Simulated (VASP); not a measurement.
Input of a VASP 6.6.1 run:

File INCAR:

```
  ALGO = Normal
  EDIFF = 1E-6
  ENCUT = 500
  GGA = PS
  GGA_COMPAT = False
  ISIF = 2
  ISMEAR = -1
  LASPH = True
  LCHARG = False
  LREAL = False
  LWAVE = False
  NBANDS = 8
  NELM = 120
  PREC = Accurate
  SIGMA = 0.05
```

File KPOINTS:

```
k-points
0
Gamma
  14 14 14
```

POSCAR

```
Sb
1.0
    0.0000000000      2.3560970543      2.3560970543
    2.3560970543      0.0000000000      2.3560970543
    2.3560970543      2.3560970543      0.0000000000
Sb
1
Direct
    0.0000000000      0.0000000000      0.0000000000
```

Potentials or basis: VASP PAW PBE potentials, release 64 (Sb).

The run is started by

```console
$ cat potpaw_PBE.64/Sb/POTCAR > POTCAR
$ mpirun -np 1 vasp_std > vasp.out
```

(1) Predict the band gap on the k mesh.

(2) Predict the pressure.

Results:

(1) zero (an odd number of electrons rules out a gap without spin polarisation).

(2) 0.0 GPa.

Caveat: the PAW data sets were made with another functional, which shifts forces and pressure a little; spin-orbit coupling is left out, which moves the levels of the heavy elements; an odd number of electrons without spin polarisation forces a metal; a magnetic or distorted state may lie lower.

The PBEsol single point behind this took 16 s of wall time on one MPI rank of Intel Xeon 8481C. The host was shared with other jobs.
